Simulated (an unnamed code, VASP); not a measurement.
# Two plane-wave programs on Ag

```
Ag
1.0
     0.00000    1.98430    1.95365
     1.98430    0.00000    1.95365
     1.98430    1.98430    0.00000
Ag
1
Direct
  0.00000 0.00000 0.00000
```

Alike in both runs: task single point; functional PBE; k mesh 16 × 16 × 16; occupations gaussian, width 0.1 eV; no spin polarisation.

|  | VASP | unnamed code |
| --- | --- | --- |
| version | VASP 6.6.1 | unnamed code |
| potentials or method | VASP PAW PBE potentials, release 64 (Ag) | scalar-relativistic, plane waves, PAW |
| plane-wave cutoff (eV) | 500 | 420 |
| valence electrons in the cell | 11 | 19 |

The unnamed code gave:

- gap on the k mesh at the Fermi level (eV): none
- pressure (GPa): 20.8
- traceless stress, the component that is largest in VASP (GPa): 0.27

Problem. Estimate VASP's values.

Solution. gap on the k mesh at the Fermi level (eV): none; pressure (GPa): 20.5; traceless stress, the component that is largest in VASP (GPa): 0.26.

A gap of «none» marks a metal or a gap that the smearing closes. The functional is the same, so the differences come from potentials, cutoffs and numerics. VASP's potentials hold 11 valence electrons a cell and the unnamed code's 19, so a difference there can come from the potentials and not from the codes.

Time and hardware:

|  | VASP | unnamed code |
| --- | --- | --- |
| wall time | not given | 8.7 s |
| run on | 1 core | 1 thread |
| processor | Intel Xeon 8259CL | not recorded |
| launch command | `mpirun -np 1 vasp_std > vasp.out` | `dft run input.yaml --threads 1 --pin off --max-ram 1331MiB --backend cpu --events-out ev --progress --plain --runs-dir out` |

Each time is that of a single run on a shared host, so it is rough. A run may also have computed things that aren't shown. The unnamed code was a development build. These times show the scale of the cost.
